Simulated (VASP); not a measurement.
A run of VASP 6.6.1 is set up as follows.

Contents of INCAR:

```
ALGO     = Normal         # electronic algorithm
EDIFF    = 1E-7           # SCF threshold, eV
EDIFFG   = -0.002         # ionic threshold
ENCUT    = 600            # plane-wave cutoff, eV
GGA      = PS             # functional
GGA_COMPAT= False        
IBRION   = 2              # ionic algorithm
ISIF     = 3              # what is computed and relaxed
ISMEAR   = 0              # smearing method
LASPH    = True           # aspherical terms in the spheres
LCHARG   = False          # write CHGCAR
LREAL    = False          # projectors in reciprocal space
LWAVE    = False          # write WAVECAR
NELM     = 120            # most SCF steps
NELMIN   = 4            
NSW      = 100            # ionic steps
PREC     = Accurate       # precision mode
SIGMA    = 0.02           # smearing width, eV
```

Contents of KPOINTS:

```
k-points
0
Gamma
  2 2 2
```

The input POSCAR:

```
ScAl7N8
1.0
    3.3556659105      0.0000000000      4.1694620520
    3.3556659105      0.0000000000     -4.1694620520
   -3.3556659105      5.8272903345      0.0000000000
Sc Al N
1 7 8
Direct
    0.1676235397      0.1676235397      0.3352470794
    0.1687217725      0.1687217725      0.8336501209
    0.6656354519      0.6656354519      0.3312709037
    0.6649283485      0.6649283485      0.8336501209
    0.0813040205      0.5813040205      0.1626080409
    0.5813040205      0.0813040205      0.1626080409
    0.0822321644      0.5880665627      0.6702987271
    0.5880665627      0.0822321644      0.6702987271
    0.4253868500      0.9093625805      0.3347494304
    0.9093625805      0.4253868500      0.3347494304
    0.4161438111      0.9161438111      0.8322876221
    0.9161438111      0.4161438111      0.8322876221
    0.3393093769      0.3393093769      0.1564772008
    0.3421437134      0.3421437134      0.6842874268
    0.8171678240      0.8171678240      0.1564772008
    0.8345261527      0.8345261527      0.6690523054
```

Potentials or basis: VASP PAW PBE potentials, release 64 (Sc_sv, Al, N).

Run with:

```console
$ cat potpaw_PBE.64/Sc_sv/POTCAR potpaw_PBE.64/Al/POTCAR potpaw_PBE.64/N/POTCAR > POTCAR
$ mpirun -np 1 vasp_std > vasp.out
```

Question: Estimate the relaxed cell.

Answer: a = 5.345 Å, b = 5.345 Å, c = 6.731 Å, α = 108.23°, β = 108.23°, γ = 102.24°.

Question: What does it give for the relaxed volume?

Answer: 10.18 Å³/atom.

Question: What does it give for the space group after relaxing (to 0.1 Å)?

Answer: Fmm2 (No. 42).

Final structure:
```cif
data_structure
_symmetry_space_group_name_H-M 'P 1'
_symmetry_Int_Tables_number 1
_cell_length_a 5.3454
_cell_length_b 5.3454
_cell_length_c 6.7315
_cell_angle_alpha 108.233
_cell_angle_beta 108.233
_cell_angle_gamma 102.239
_cell_volume 162.96
loop_
_atom_site_label
_atom_site_type_symbol
_atom_site_fract_x
_atom_site_fract_y
_atom_site_fract_z
_atom_site_occupancy
Sc1 Sc 0.16770 0.16770 0.33539 1
Al1 Al 0.16878 0.16878 0.83386 1
Al2 Al 0.66571 0.66571 0.33143 1
Al3 Al 0.66508 0.66508 0.83386 1
Al4 Al 0.08122 0.58122 0.16244 1
Al5 Al 0.58122 0.08122 0.16244 1
Al6 Al 0.08214 0.58802 0.67016 1
Al7 Al 0.58802 0.08214 0.67016 1
N1 N 0.42579 0.90888 0.33467 1
N2 N 0.90888 0.42579 0.33467 1
N3 N 0.41618 0.91618 0.83236 1
N4 N 0.91618 0.41618 0.83236 1
N5 N 0.33949 0.33949 0.15639 1
N6 N 0.34217 0.34217 0.68434 1
N7 N 0.81690 0.81690 0.15639 1
N8 N 0.83455 0.83455 0.66910 1
```

Caveat: the k points lie up to 0.66 Å⁻¹ apart in the final cell; the PAW data sets were made with another functional, which shifts forces and pressure a little.

Timing: the PBEsol cell relaxation behind this (16 atoms in its input) needed 8.8 min of wall time on one MPI rank of Intel Xeon (Emerald Rapids). The host was shared with other jobs, which can slow a run.
